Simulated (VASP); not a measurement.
Wanted: the native input for a VASP 6.6.1 run.

```yaml
Task: relaxation of cell and atoms
Functional: LDA
Potentials_or_basis: VASP PAW LDA potentials, release 64 (Ir)
Cutoff: 500 eV
k_mesh: 20 × 20 × 20
Occupations: fermi-dirac, width 0.15 eV
Spin: no spin polarisation
Dipole_correction: no
Further_INCAR_settings: ALGO = Normal; EDIFF = 1e-07; IBRION = 2; EDIFFG = -0.001; NSW = 80; ISIF = 3
```

The structure of Ir lies in POSCAR:

```
Ir
1.0
    0.0000000000      1.9054792272      1.9054792272
    1.9054792272      0.0000000000      1.9054792272
    1.9054792272      1.9054792272      0.0000000000
Ir
1
Direct
    0.0000000000      0.0000000000      0.0000000000
```

The input as run:

INCAR

```
SYSTEM = Ir
PREC = Accurate
ENCUT = 500
EDIFF = 1E-7
ISMEAR = -1
SIGMA = 0.15
LREAL = .FALSE.
LASPH = .TRUE.
NELM = 120
ALGO = Normal
ISIF = 3
LWAVE = .FALSE.
LCHARG = .FALSE.
GGA = CA
IBRION = 2
NSW = 80
EDIFFG = -0.001
GGA_COMPAT = .FALSE.
NELMIN = 4
```

KPOINTS

```
Automatic mesh
0
G
  20 20 20
  0 0 0
```

Potentials or basis: VASP PAW LDA potentials, release 64 (Ir).

Command:

```console
$ cat potpaw_LDA.64/Ir/POTCAR > POTCAR
$ mpirun -np 1 vasp_std > vasp.out
```

Results of the run:

```yaml
Relaxed_volume: 13.94 Å³/atom
Relaxed_cell: a = 2.702 Å, b = 2.702 Å, c = 2.702 Å, α = 60.00°, β = 60.00°, γ = 60.00°
Space_group_after_relaxing_to_0.1_Å: Fm-3m (No. 225)
Energy_gained_by_relaxing: 1.1 meV/atom
Ionic_steps: 12
Pressure_after_relaxing: 0.0 GPa
Band_gap_on_the_k_mesh: zero (an odd number of electrons rules out a gap without spin polarisation)
```

Caveat: spin-orbit coupling is left out, which moves the levels of the heavy elements.

Wall time 3.1 min on 1 thread of Intel(R) Xeon(R) Processor (Emerald Rapids), with other jobs on the host, peak memory 0.15 GiB.
